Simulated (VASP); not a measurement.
# In4TeS (P4/mmm) in VASP: notebook

The runs below take In4TeS through single point, with PBE.

Program: VASP 6.6.1. These are calculated values, not measurements. Logs are shortened: lines on timing, memory, paths and dates and some standing lists are left out, and cuts for length are marked.

**1. The cell of the first run**

The structure is tetragonal, space group P4/mmm (No. 123). Conventional cell: a = 3.594 Å, b = 3.594 Å, c = 12.896 Å, α = 90.00°, β = 90.00°, γ = 90.00°. Within 4.6 Å of In (site symmetry 4mm) lie 4 Te at 3.43 Å and 9 In at 3.57 to 4.60 Å and 1 S at 4.15 Å. Within 4.0 Å of In (site symmetry 4mm) lie 4 S at 3.03 Å and 9 In at 3.30 to 3.59 Å. Within 4.5 Å of Te (site symmetry 4/mmm) lie 8 In at 3.43 Å and 4 Te at 3.59 Å. S (site symmetry 4/mmm) has 10 In at 3.03 to 4.15 Å and 4 S at 3.59 Å within 4.2 Å.

The cell was generated, and may not be a known phase.

**2. Single point, PBE**

File INCAR:

```
SYSTEM = In4TeS
PREC = Accurate
ENCUT = 520
EDIFF = 1E-7
ISMEAR = 0
SIGMA = 0.1
LREAL = .FALSE.
LASPH = .TRUE.
NELM = 60
ALGO = Fast
ISIF = 2
LWAVE = .FALSE.
LCHARG = .TRUE.
GGA = PE
LELF = .TRUE.
LVHAR = .TRUE.
NBANDS = 41
```

File KPOINTS:

```
Automatic mesh
0
G
  6 6 2
  0 0 0
```

File POSCAR:

```
In4TeS
1.0
    3.5938041364      0.0000000000      0.0000000000
    0.0000000000      3.5938041364      0.0000000000
    0.0000000000      0.0000000000     12.8962079643
In Te S
4 1 1
Direct
    0.5000000000      0.5000000000      0.1781806790
    0.0000000000      0.0000000000      0.6278463555
    0.0000000000      0.0000000000      0.3721536445
    0.5000000000      0.5000000000      0.8218193210
    0.0000000000      0.0000000000      0.0000000000
    0.5000000000      0.5000000000      0.5000000000
```

Potentials or basis: VASP PAW PBE potentials, release 64 (In_d, Te, S).

Started as:

```sh
$ cat potpaw_PBE.64/In_d/POTCAR potpaw_PBE.64/Te/POTCAR potpaw_PBE.64/S/POTCAR > POTCAR
$ mpirun -np 1 vasp_std > vasp.out
```

OUTCAR:

```text
SYSTEM = In4TeS
   PREC = Accurate
   ENCUT = 520
   EDIFF = 1E-7
   ISMEAR = 0
   LREAL = .FALSE.
   LASPH = .TRUE.
   NELM = 60
   ISIF = 2
   GGA = PE

 ion  position               nearest neighbor table
   1  0.500  0.500  0.178-   5 3.43   5 3.43   5 3.43   5 3.43   3 3.57   3 3.57   3 3.57   3 3.57

   2  0.000  0.000  0.628-   6 3.03   6 3.03   6 3.03   6 3.03   3 3.30   4 3.57   4 3.57   4 3.57
                             4 3.57
   3  0.000  0.000  0.372-   6 3.03   6 3.03   6 3.03   6 3.03   2 3.30   1 3.57   1 3.57   1 3.57
                             1 3.57
   4  0.500  0.500  0.822-   5 3.43   5 3.43   5 3.43   5 3.43   2 3.57   2 3.57   2 3.57   2 3.57

   5  0.000  0.000  0.000-   1 3.43   4 3.43   1 3.43   4 3.43   1 3.43   4 3.43   1 3.43   4 3.43

   6  0.500  0.500  0.500-   2 3.03   3 3.03   2 3.03   3 3.03   2 3.03   3 3.03   2 3.03   3 3.03

  LATTYP: Found a simple tetragonal cell.
 ALAT       =     3.5938041364
 C/A-ratio  =     3.5884559856

  Lattice vectors:

 A1 = (   3.5938041364,   0.0000000000,   0.0000000000)
 A2 = (   0.0000000000,   3.5938041364,   0.0000000000)
 A3 = (   0.0000000000,   0.0000000000,  12.8962079643)

Analysis of symmetry for initial positions (statically):
=====================================================================
 Subroutine PRICEL returns:
 Original cell was already a primitive cell.

 Routine SETGRP: Setting up the symmetry group for a
 simple tetragonal supercell.

 Subroutine GETGRP returns: Found 16 space group operations
 (whereof 16 operations were pure point group operations)
 out of a pool of 16 trial point group operations.

The static configuration has the point symmetry D_4h.

Analysis of symmetry for dynamics (positions and initial velocities):
=====================================================================
 Subroutine PRICEL returns:
 Original cell was already a primitive cell.

 Routine SETGRP: Setting up the symmetry group for a
 simple tetragonal supercell.

 Subroutine GETGRP returns: Found 16 space group operations
 (whereof 16 operations were pure point group operations)
 out of a pool of 16 trial point group operations.

The dynamic configuration has the point symmetry D_4h.

 Subroutine INISYM returns: Found 16 space group operations
 (whereof 16 operations are pure point group operations),
 and found     1 'primitive' translations

----------------------------------------------------------------------------------------

                                     Primitive cell

  volume of cell :     166.5600

  direct lattice vectors                    reciprocal lattice vectors
     3.593804136  0.000000000  0.000000000     0.278256678  0.000000000  0.000000000
     0.000000000  3.593804136  0.000000000     0.000000000  0.278256678  0.000000000
     0.000000000  0.000000000 12.896207964     0.000000000  0.000000000  0.077542174

  length of vectors
     3.593804136  3.593804136 12.896207964     0.278256678  0.278256678  0.077542174

  position of ions in fractional coordinates (direct lattice)
     0.500000000  0.500000000  0.178180679
     0.000000000  0.000000000  0.627846355
     0.000000000  0.000000000  0.372153645
     0.500000000  0.500000000  0.821819321
     0.000000000  0.000000000  0.000000000
     0.500000000  0.500000000  0.500000000

  ion indices of the primitive-cell ions
   primitive index   ion index
                 1           1
                 2           2
                 3           3
                 4           4
                 5           5
                 6           6

----------------------------------------------------------------------------------------

 KPOINTS: Automatic mesh

Automatic generation of k-mesh.
 Grid dimensions read from file:
 generate k-points for:    6    6    2

 Generating k-lattice:

  Cartesian coordinates                     Fractional coordinates (reciprocal lattice)
     0.046376113  0.000000000  0.000000000     0.166666667  0.000000000  0.000000000
     0.000000000  0.046376113  0.000000000     0.000000000  0.166666667  0.000000000
     0.000000000  0.000000000  0.038771087     0.000000000  0.000000000  0.500000000

  Length of vectors
     0.046376113  0.046376113  0.038771087

  Shift w.r.t. Gamma in fractional coordinates (k-lattice)
     0.000000000  0.000000000  0.000000000

 Subroutine IBZKPT returns following result:
 ===========================================

 Found     20 irreducible k-points:

 Following reciprocal coordinates:
            Coordinates               Weight
  0.000000  0.000000  0.000000      1.000000
  0.166667  0.000000  0.000000      4.000000
  0.333333  0.000000  0.000000      4.000000
  0.500000  0.000000  0.000000      2.000000
  0.166667  0.166667  0.000000      4.000000
  0.333333  0.166667  0.000000      8.000000
[... 12 lines left out ...]
  0.500000  0.333333  0.500000      4.000000
  0.500000  0.500000  0.500000      1.000000
   k-points           NKPTS =     20   k-points in BZ     NKDIM =     20   number of bands    NBANDS=     41
   number of dos      NEDOS =    301   number of ions     NIONS =      6
   total plane-waves  NPLWV =  75264
   dimension x,y,z NGX =    28 NGY =   28 NGZ =   96
   dimension x,y,z NGXF=    56 NGYF=   56 NGZF=  192
   ions per type =               4   1   1
   NGX,Y,Z   is equivalent  to a cutoff of  12.95, 12.95, 12.38 a.u.
   NGXF,Y,Z  is equivalent  to a cutoff of  25.91, 25.91, 24.75 a.u.
 SYSTEM =  In4TeS
   PREC   = accura    normal or accurate (medium, high low for compatibility)
   ISTART =      0    job   : 0-new  1-cont  2-samecut
   ICHARG =      2    charge: 1-file 2-atom 10-const
   ISPIN  =      1    spin polarized calculation?
   LNONCOLLINEAR =      F non collinear calculations
   LSORBIT =      F    spin-orbit coupling
   LASPH  =      T    aspherical Exc in radial PAW
   ENCUT  =  520.0 eV  38.22 Ry    6.18 a.u.   6.68  6.68 23.98*2*pi/ulx,y,z
   NELM   =     60;   NELMIN=  2; NELMDL= -5     # of ELM steps
   EDIFF  = 0.1E-06   stopping-criterion for ELM
   LREAL  =      F    real-space projection
   EDIFFG = 0.1E-05   stopping-criterion for IOM
   NSW    =      0    number of steps for IOM
   IBRION =     -1    ionic relax: 0-MD 1-quasi-New 2-CG
   NFREE  =      0    steps in history (QN), initial steepest desc. (CG)
   ISIF   =      2    stress and relaxation
   ISYM   =      2    0-nonsym 1-usesym 2-fastsym
   POTIM  = 0.5000    time-step for ionic-motion
   TEBEG  =    0.0;   TEEND  =   0.0 temperature during run
   PSTRESS=    0.0 pullay stress
   NELECT =      64.0000    total number of electrons
   NUPDOWN=      -1.0000    fix difference up-down
   EMIN   =  10.00;   EMAX   =-10.00  energy-range for DOS
   EFERMI =   0.00;   METHOD = LEGACY
   ISMEAR =     0;   SIGMA  =   0.10  broadening in eV -4-tet -1-fermi 0-gaus
   EFERMI_NEDOS =   21; number of points for ismear=-14 and -15
   IALGO  =     68    algorithm
   IMIX   =      4    mixing-type and parameters
     AMIX     =   0.40;   BMIX     =  1.00
     AMIX_MAG =   1.60;   BMIX_MAG =  1.00
  volume/ion in A,a.u.               =      27.76       187.33
  Fermi-wavevector in a.u.,A,eV,Ry     =   1.190176  2.249107 19.272912  1.416519
  Thomas-Fermi vector in A             =   2.326267
   LORBIT       =      0    0 simple, 1 ext, 2 COOP (PROOUT), +10 PAW based schemes
   GGA     = PE    functional components
   LHFCALC =     F    Hartree Fock is set to
   AEXX    =    0.0000 exact exchange contribution
   IVDW    =     0    specifies the selected vdW correction
   LEPSILON=     F    determine dielectric tensor
   LRPA    =     F    only Hartree local field effects (RPA)
 non-spin polarized calculation
 RMM-DIIS sequential band-by-band and
 Gauss-broadening in eV      SIGMA  =   0.10
  energy-cutoff  :      520.00
  volume of cell :      166.56
 maximum number of plane-waves:      4516
 NGX is ok and might be reduce to    28

 number of electron      63.9999958 magnetization

 Free energy of the ion-electron system (eV)
  ---------------------------------------------------
  ext. energy  EPLUGINS =         0.00000000
  ---------------------------------------------------
  free energy    TOTEN  =       -18.16016956 eV

  energy without entropy =      -18.15197946  energy(sigma->0) =      -18.15607451

 E-fermi :   6.3707     XC(G=0):  -9.7317

 val. band max:        6.3349066042   @ k =   0.0000   0.0000   0.0000
 cond. band min:       6.4199239273   @ k =   0.5000   0.3333   0.5000
 fundamental gap:      0.0850173231
 Fermi energy:         6.3707310826

 k-point     1 :       0.0000    0.0000    0.0000
  band No.  band energies     occupation
      1      -8.2829      2.00000
      2      -8.2819      2.00000
      3      -8.2285      2.00000
      4      -8.2053      2.00000
      5      -8.1502      2.00000
      6      -8.1502      2.00000
[... 33 lines left out ...]
     40      11.5598      0.00000
     41      11.8172      0.00000

 k-point     2 :       0.1667    0.0000    0.0000
  band No.  band energies     occupation
      1      -8.2586      2.00000
      2      -8.2563      2.00000
      3      -8.2093      2.00000
      4      -8.1871      2.00000
      5      -8.1762      2.00000
      6      -8.1570      2.00000
[... 33 lines left out ...]
     40      11.8924      0.00000
     41      12.6606      0.00000

 k-point     3 :       0.3333    0.0000    0.0000
  band No.  band energies     occupation
      1      -8.2354      2.00000
      2      -8.2288      2.00000
      3      -8.2272      2.00000
      4      -8.1886      2.00000
      5      -8.1725      2.00000
      6      -8.1444      2.00000
[... 33 lines left out ...]
     40      11.8226      0.00000
     41      11.8310      0.00000

 k-point     4 :       0.5000    0.0000    0.0000
  band No.  band energies     occupation
      1      -8.2348      2.00000
      2      -8.2342      2.00000
      3      -8.2209      2.00000
      4      -8.2177      2.00000
      5      -8.2033      2.00000
      6      -8.1564      2.00000
[... 649 lines left out ...]
     40      10.1610      0.00000
     41      10.1917      0.00000

 k-point    19 :       0.5000    0.3333    0.5000
  band No.  band energies     occupation
      1      -8.2487      2.00000
      2      -8.2324      2.00000
      3      -8.2258      2.00000
      4      -8.2112      2.00000
      5      -8.2072      2.00000
      6      -8.2032      2.00000
[... 33 lines left out ...]
     40       8.6421      0.00000
     41       9.6571      0.00000

 k-point    20 :       0.5000    0.5000    0.5000
  band No.  band energies     occupation
      1      -8.2386      2.00000
      2      -8.2354      2.00000
      3      -8.2350      2.00000
      4      -8.2293      2.00000
      5      -8.2293      2.00000
      6      -8.2211      2.00000
[... 33 lines left out ...]
     40       8.8003      0.00000
     41       9.4575      0.00000

------------------------ aborting loop because EDIFF is reached ----------------------------------------

  FORCE on cell =-STRESS in cart. coord.  units (eV):
  Direction    XX          YY          ZZ          XY          YZ          ZX
  --------------------------------------------------------------------------------------
  -------------------------------------------------------------------------------------
  Total        0.1502925      0.1502925     -0.4106969      0.0000000      0.0000000      0.0000000
  in kB        1.4456966      1.4456966     -3.9505824      0.0000000      0.0000000      0.0000000
  external PRESSURE =      -0.3530631 kB  Pullay stress =       0.0000000 kB

 VOLUME and BASIS-vectors are now :
 -----------------------------------------------------------------------------
  energy-cutoff  :      520.00
  volume of cell :      166.56
      direct lattice vectors                 reciprocal lattice vectors
     3.593804136  0.000000000  0.000000000     0.278256678  0.000000000  0.000000000
     0.000000000  3.593804136  0.000000000     0.000000000  0.278256678  0.000000000
     0.000000000  0.000000000 12.896207964     0.000000000  0.000000000  0.077542174

 POSITION                                       TOTAL-FORCE (eV/Angst)
 -----------------------------------------------------------------------------------
      1.79690      1.79690      2.29786         0.000000      0.000000     -0.033642
      0.00000      0.00000      8.09684         0.000000     -0.000000     -0.024494
      0.00000      0.00000      4.79937        -0.000000      0.000000      0.024494
      1.79690      1.79690     10.59835         0.000000     -0.000000      0.033642
      0.00000      0.00000      0.00000         0.000000     -0.000000     -0.000000
      1.79690      1.79690      6.44810         0.000000     -0.000000     -0.000000
 -----------------------------------------------------------------------------------
    total drift:                                0.000000      0.000000      0.000000

  FREE ENERGIE OF THE ION-ELECTRON SYSTEM (eV)
  ---------------------------------------------------
  free  energy   TOTEN  =       -18.1601695620 eV

  energy  without entropy=      -18.1519794570  energy(sigma->0) =      -18.15607451
```

Run time: 3 min. Hardware: 1 thread of Oxide Virtual Turin-like, shared host; peak memory 0.29 GiB.

What came out:

* Free energy: -18.1602 eV
* Pressure: 0.0 GPa
* Largest force: 0.034 eV/Å
* Band gap on the k mesh: zero (bands 32 and 33 overlap by 1.92 eV)

Forces on the atoms (eV/Å):
```
In   0.000  0.000 -0.034
In   0.000  0.000 -0.024
In   0.000  0.000  0.024
In   0.000  0.000  0.034
Te   0.000  0.000  0.000
S    0.000  0.000  0.000
```

Stress tensor (GPa, compression positive):
```
 0.14  0.00  0.00
 0.00  0.14  0.00
 0.00  0.00 -0.40
```

Caveat: spin-orbit coupling is left out, which moves the levels of the heavy elements.

**3. Single point, PBE**

This run uses another cell than the first one, of 28.01 Å³/atom.

File INCAR:

```
SYSTEM = In4TeS
ALGO     = Fast           ! electronic algorithm
EDIFF    = 1E-6           ! SCF threshold, eV
ENCUT    = 520            ! plane-wave cutoff, eV
GGA      = PE             ! functional
ISIF     = 2              ! what is computed and relaxed
ISMEAR   = 0              ! smearing method
LASPH    = .True.         ! aspherical terms in the spheres
LCHARG   = .False.        ! write CHGCAR
LREAL    = .False.        ! projectors in reciprocal space
LWAVE    = .False.        ! write WAVECAR
NBANDS   = 41             ! bands
NELM     = 80             ! most SCF steps
PREC     = Accurate       ! precision mode
SIGMA    = 0.1            ! smearing width, eV
```

File KPOINTS:

```
k-points
0
Gamma
  10 10 4
  0 0 0
```

File POSCAR:

```
In4TeS
1.0
    3.7593847871      0.0000000000      0.0000000000
    0.0000000000      3.7593847871      0.0000000000
    0.0000000000      0.0000000000     11.8925317568
In Te S
4 1 1
Direct
    0.5000000000      0.5000000000      0.1602895119
    0.0000000000      0.0000000000      0.6338767559
    0.0000000000      0.0000000000      0.3661232441
    0.5000000000      0.5000000000      0.8397104881
    0.0000000000      0.0000000000      0.0000000000
    0.5000000000      0.5000000000      0.5000000000
```

Potentials or basis: VASP PAW PBE potentials, release 64 (In_d, Te, S).

Started as:

```sh
$ cat potpaw_PBE.64/In_d/POTCAR potpaw_PBE.64/Te/POTCAR potpaw_PBE.64/S/POTCAR > POTCAR
$ mpirun -np 1 vasp_std > vasp.out
```

Wall time 12 min (1 thread of Oxide Virtual Turin-like, shared host); peak memory 0.47 GiB.

The run converged. Its results:

* Free energy: -18.2833 eV
* Pressure: -0.1 GPa
* Largest force: 0.005 eV/Å
* Band gap on the k mesh: zero (bands 32 and 33 overlap by 1.50 eV)

Forces in eV/Å, atoms in the order of the input:
```
In   0.000  0.000  0.005
In   0.000  0.000  0.004
In   0.000  0.000 -0.004
In   0.000  0.000 -0.005
Te   0.000  0.000  0.000
S    0.000  0.000  0.000
```

Levels at points of the mesh, in eV from the Fermi level:
```
           k point  band 30  band 31  band 32  band 33  band 34  band 35
(0.00, 0.00, 0.00)    -0.73    -0.73     0.26     1.26     3.57     3.57
(0.50, 0.00, 0.00)    -2.01    -1.09     0.35     1.61     1.72     1.91
(0.50, 0.50, 0.00)    -2.32    -1.68    -1.17    -0.82    -0.82     1.11
(0.00, 0.00, 0.50)    -0.74    -0.74    -0.23     2.24     2.36     3.90
(0.50, 0.00, 0.50)    -1.09    -0.84     0.23     0.35     0.69     2.80
(0.50, 0.50, 0.50)    -2.02    -1.99    -1.62    -0.31    -0.31     0.07
```

Caveat: spin-orbit coupling is left out, which moves the levels of the heavy elements.

The gap in the log of VASP goes by the Fermi energy; the results here count the filled bands.